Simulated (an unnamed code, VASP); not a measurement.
## Two plane-wave programs on GeN

File INCAR:

```
PREC = Accurate
ENCUT = 600
EDIFF = 1E-6
ISMEAR = 0
SIGMA = 0.1
LREAL = F
LASPH = T
NELM = 60
ALGO = Normal
ISIF = 3
LWAVE = F
LCHARG = F
GGA = PE
IBRION = 2
NSW = 90
EDIFFG = -0.04
```

File KPOINTS:

```
Automatic mesh
0
Gamma
  6 6 6
```

The input POSCAR:

```
GeN
1.0
   -1.4837403600      2.8784764200      2.4464092700
    1.4837403600     -2.8784764200      2.4464092700
    1.4837403600      2.8784764200     -2.4464092700
Ge N
2 2
Direct
    0.2589471500      0.6057077100      0.6532394400
    0.9524682700      0.6057077100      0.3467605600
    0.0116296500      0.2630089100      0.7486207400
    0.5143881600      0.2630089100      0.2513792600
```

Input for the unnamed code:

```yaml
crystal:
  lattice:
    - [-1.48374036, 2.87847642, 2.44640927]
    - [1.48374036, -2.87847642, 2.44640927]
    - [1.48374036, 2.87847642, -2.44640927]
  atoms:
    - { symbol: Ge, position: [0.25894715, 0.60570771, 0.65323944] }
    - { symbol: Ge, position: [0.95246827, 0.60570771, 0.34676056] }
    - { symbol: "N", position: [0.01162965, 0.26300891, 0.74862074] }
    - { symbol: "N", position: [0.51438816, 0.26300891, 0.25137926] }
basis:
  ecutwfc: 420
kpoints:
  mp_grid: { grid: [6, 6, 6] }
hamiltonian:
  xc: pbe
scf:
  occupations: { method: gaussian, width: 0.1 }
  lower_state_search: "off"
output:
  forces: true
  stress: true
  eigenvalues: true
relax:
  adjacent_minimum: "off"
  f_tol: 0.04
  max_steps: 70
  cell: { stress_tol: 0.4 }
```

Alike in both runs: task relaxation of cell and atoms; functional PBE; k mesh 6 × 6 × 6; occupations gaussian, width 0.1 eV; no spin polarisation.

|  | VASP | unnamed code |
| --- | --- | --- |
| version | VASP 6.6.1 | unnamed code |
| potentials or method | VASP PAW PBE potentials, release 64 (Ge_d, N), cutoff 600 eV | scalar-relativistic, plane waves, PAW |
| valence electrons in the cell | 38 | 38 |

The unnamed code gave:

```
gap on the k mesh at the Fermi level, each at its own relaxed structure (eV) : 0.70
relaxed volume (Å³/atom)                                                     : 15.20
relaxed length of the cell vector where the two differ most in proportion (Å)              : 4.858
```

What did VASP give for the same quantities?

gap on the k mesh at the Fermi level, each at its own relaxed structure (eV): 0.94; relaxed volume (Å³/atom): 14.85; relaxed length of the cell vector where the two differ most in proportion (Å): 4.787.

Noted on VASP's run: the volume moved by over 15 %.

Run times:

- unnamed code: 89 s of wall time on 1 thread of an Arm Neoverse V1, started by `dft run input.yaml --threads 1 --pin off --max-ram 2560MiB --backend cpu --events-out ev --progress --plain --runs-dir out`.

Each run was timed once on a host shared with other jobs, which can slow it. The unnamed code's time covers its whole relaxation, of 14 steps. The unnamed code was a development build. These times show the scale of the cost.
